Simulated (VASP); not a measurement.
## Si2Ni: single point with PBE

The system is Si2Ni.

```xyz
3
Lattice="0.0000 2.7231 2.7231 2.7231 0.0000 2.7231 2.7231 2.7231 0.0000" Properties=species:S:1:pos:R:3 pbc="T T T"
Ni    0.0000    0.0000    0.0000
Si    1.3616    1.3616    1.3616
Si    4.0847    4.0847    4.0847
```

```yaml
Program: VASP 6.6.1
Task: single point
Functional: PBE
Potentials_or_basis: VASP PAW PBE potentials, release 64 (Ni, Si)
Cutoff: 520 eV
k_mesh: 14 × 14 × 14
Occupations: gaussian, width 0.1 eV
Spin: no spin polarisation
Dipole_correction: no
k_mesh_for_the_DOS: 21 × 21 × 21
Occupations_for_the_DOS: tetrahedron
Further_INCAR_settings: ALGO = Normal; EDIFF = 1e-06; NBANDS = 16
```

* Valence electrons inside the program's atomic spheres: Ni 9.75; Si 1.57

Levels at points of the mesh, in eV from the Fermi level:
| k point | band 6 | band 7 | band 8 | band 9 | band 10 | band 11 | band 12 | band 13 |
| --- | --- | --- | --- | --- | --- | --- | --- | --- |
| (0.00, 0.00, 0.00) | -3.37 | -0.46 | 1.69 | 1.69 | 1.69 | 2.34 | 2.34 | 2.34 |

Wall time 3 min on 1 thread of Intel Xeon 8481C, on a shared host, peak memory 0.3 GiB.

Spin polarisation is off, so any magnetic state and its effect on volume and gap are missing.
